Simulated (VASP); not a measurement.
A run of VASP 6.6.1 is set up as follows.

The input INCAR:

```
SYSTEM = Ni2B2Se3N3
PREC     = Accurate       ! precision mode
ENCUT    = 520            ! plane-wave cutoff, eV
EDIFF    = 1E-6           ! SCF threshold, eV
ISMEAR   = -1             ! smearing method
SIGMA    = 0.1            ! smearing width, eV
LREAL    = .False.        ! projectors in reciprocal space
LASPH    = .True.         ! aspherical terms in the spheres
NELM     = 80             ! most SCF steps
ALGO     = Normal         ! electronic algorithm
ISIF     = 2              ! what is computed and relaxed
LWAVE    = .False.        ! write WAVECAR
LCHARG   = .True.         ! write CHGCAR
GGA      = PE             ! functional
LELF     = .True.         ! ELF
LVHAR    = .True.       
NBANDS   = 40             ! bands
```

Contents of KPOINTS:

```
Automatic mesh
0
Gamma
  8 8 8
  0 0 0
```

File POSCAR:

```
Ni2B2Se3N3
1.0
    0.0000000000      3.5958740000      0.0000000000
    3.5958740000      0.0000000000      0.0000000000
    1.7979370000      1.7979370000     -9.9128790000
Se Ni N B
3 2 3 2
Direct
    0.3705400000      0.3705400000      0.2589200000
    0.6294600000      0.6294600000      0.7410800000
    0.0000000000      0.0000000000      0.0000000000
    0.2500000000      0.7500000000      0.5000000000
    0.7500000000      0.2500000000      0.5000000000
    0.1242000000      0.1242000000      0.7516000000
    0.8758000000      0.8758000000      0.2484000000
    0.5000000000      0.5000000000      0.0000000000
    0.1937000000      0.1937000000      0.6126000000
    0.8063000000      0.8063000000      0.3874000000
```

Potentials or basis: VASP PAW PBE potentials, release 64 (Se, Ni, N, B).

The run is started by

```console
$ cat potpaw_PBE.64/Se/POTCAR potpaw_PBE.64/Ni/POTCAR potpaw_PBE.64/N/POTCAR potpaw_PBE.64/B/POTCAR > POTCAR
$ mpirun -np 1 vasp_std > vasp.out
```

Predict the band gap on the k mesh.

zero (an odd number of electrons rules out a gap without spin polarisation).

Estimate the pressure.

-5.6 GPa.

Estimate the largest force.

2.175 eV/Å.

Stress tensor (GPa, compression positive):
```
-6.83  0.00  0.00
 0.00 -6.83  0.00
 0.00  0.00 -3.06
```

Caveat: the cell stands under tension; the run has no spin polarisation; forces of over 1 eV/Å act on the atoms, so gaps and moduli don't describe the material at rest. With open d or f shells a metallic result of PBE can be an artefact of self-interaction; +U or a hybrid may open a gap.

Time and hardware: the PBE single point behind this (10 atoms in its input) needed 4.1 min of wall time on one MPI rank of AMD EPYC 7R13 (Zen 3). The host was shared with other jobs, which can slow a run.
